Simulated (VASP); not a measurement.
Cu3Pt, 4 atoms in the cell. Symmetry: Pm-3m, No. 221, cubic system. Conventional cell: a = 3.682 Å, b = 3.682 Å, c = 3.682 Å, α = 90.00°, β = 90.00°, γ = 90.00°. Cu (site symmetry 4/mmm) has 8 Cu at 2.60 Å and 4 Pt at 2.60 Å within 3.4 Å. Within 3.4 Å of Pt (site symmetry m-3m) lie 12 Cu at 2.60 Å. 

- Program: VASP 6.6.1
- Task: relaxation of cell and atoms
- Functional: r2SCAN
- Potentials or basis: VASP PAW PBE potentials, release 64 (Cu, Pt)
- Cutoff: 660 eV
- k mesh: 12 × 12 × 12
- Occupations: gaussian, width 0.1 eV
- Spin: no spin polarisation
- Dipole correction: no
- Further INCAR settings: ALGO = Normal; EDIFF = 1e-07; IBRION = 2; EDIFFG = -0.01; NSW = 100; ISIF = 3

Potentials or basis: VASP PAW PBE potentials, release 64 (Cu, Pt).

Command:

```bash
$ cat potpaw_PBE.64/Cu/POTCAR potpaw_PBE.64/Pt/POTCAR > POTCAR
$ cp INCAR.step1 INCAR
$ mpirun -np 1 vasp_std > vasp.out
$ cp INCAR.step2 INCAR
$ mpirun -np 1 vasp_std > vasp.out
```

Hardware: 1 thread of Oxide Virtual Turin-like Processor, on a shared host.

How long does it take, and how much memory?

Wall time 54 min on 1 thread of Oxide Virtual Turin-like Processor, on a shared host, peak memory 0.27 GiB. Counts: k points 84, ion steps 3.
